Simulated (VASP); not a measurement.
A run of VASP 6.6.1 is set up as follows.

File INCAR:

```
SYSTEM = AlGaN2
ALGO = Normal ; EDIFF = 1E-6
ENCUT = 600 ; GGA = PE
GGA_COMPAT = .False. ; ISIF = 2
ISMEAR = 0 ; LASPH = .True.
LCHARG = .False. ; LREAL = .False.
LWAVE = .False. ; NBANDS = 21
NELM = 120 ; PREC = Accurate
SIGMA = 0.01
```

The input KPOINTS:

```
k-points
0
Gamma
  4 4 4
  0 0 0
```

Contents of POSCAR:

```
AlGaN2
1.0
    1.5677238935      0.9051258119      5.1201613484
   -1.5677238935      0.9051258119      5.1201613484
    0.0000000000     -1.8102516238      5.1201613484
Al Ga N
1 1 2
Direct
    1.0002576467      0.0002576467      0.0002576467
    0.4997971947      0.4997971947      0.4997971947
    0.3723428200      0.3723428200      0.3723428200
    0.8776023386      0.8776023386      0.8776023386
```

Potentials or basis: VASP PAW PBE potentials, release 64 (Al, Ga_d, N).

Launch:

```bash
$ cat potpaw_PBE.64/Al/POTCAR potpaw_PBE.64/Ga_d/POTCAR potpaw_PBE.64/N/POTCAR > POTCAR
$ mpirun -np 1 vasp_std > vasp.out
```

Q: Estimate the largest force.

A: 0.113 eV/Å.

Q: Estimate the band gap on the k mesh.

A: 2.71 eV.

Stress tensor (GPa, compression positive):
```
5.33 0.00 0.00
0.00 5.33 0.00
0.00 0.00 4.85
```

Caveat: the k points lie up to 0.59 Å⁻¹ apart.

Run time: the PBE single point behind this (4 atoms in its input) took 55 s of wall time on one MPI rank of Intel Xeon 8481C. The host was shared with other jobs.
